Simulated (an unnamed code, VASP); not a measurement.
## One calculation of CsGaC3N3, two programs

```
Cs Ga C N
1.0
     0.00000    5.05100    5.05100
     5.05100    0.00000    5.05100
     5.05100    5.05100    0.00000
Cs Ga C N
2 2 6 6
Cartesian
  2.5255 2.5255 2.5255
  7.5765 7.5765 7.5765
  0.0000 0.0000 0.0000
  5.0510 5.0510 5.0510
  1.8960 5.0510 5.0510
  5.0510 1.8960 5.0510
  5.0510 5.0510 1.8960
  8.2060 5.0510 5.0510
  5.0510 8.2060 5.0510
  5.0510 5.0510 8.2060
  3.0660 5.0510 5.0510
  5.0510 3.0660 5.0510
  5.0510 5.0510 3.0660
  7.0360 5.0510 5.0510
  5.0510 7.0360 5.0510
  5.0510 5.0510 7.0360
```

Alike in both runs: task relaxation of cell and atoms; functional PBE; k mesh 4 × 4 × 4; occupations gaussian, width 0.1 eV; no spin polarisation.

```csv
,VASP,unnamed code
version,VASP 6.6.1,unnamed code
potentials or method,"VASP PAW PBE potentials, release 64 (Cs_sv, Ga_d, C, N)","scalar-relativistic, plane waves, PAW"
plane-wave cutoff (eV),600,420
valence electrons in the cell,98,98
```

|  | VASP | unnamed code | unnamed code less VASP |
| --- | --- | --- | --- |
| gap on the k mesh at the Fermi level, each at its own relaxed structure (eV) | none | none | - |
| relaxed volume (Å³/atom) | 18.93 | 18.84 | -0.084 |
| relaxed length of the cell vector where the two differ most in proportion (Å) | 7.537 | 7.526 | -0.0112 |

A gap of «none» marks a metal or a gap that the smearing closes.

Spin-orbit coupling is off throughout. Noted on VASP's run: the volume moved by over 15 %.

Time and hardware:

|  | VASP | unnamed code |
| --- | --- | --- |
| wall time | not given | 42 s |
| run on | 1 core | 1 thread |
| processor | Intel Xeon Platinum 8488C (Sapphire Rapids) | Intel Xeon 6975P-C (Granite Rapids) |
| launch command | `mpirun -np 1 vasp_std > vasp.out` | `dft run input.yaml --threads 1 --pin off --max-ram 2560MiB --backend cpu --events-out ev --progress --plain --runs-dir out` |

Each run was timed once on a host shared with other jobs, which can slow it. The unnamed code's time covers its whole relaxation, of 7 steps. The unnamed code was a development build. These times show the scale of the cost.
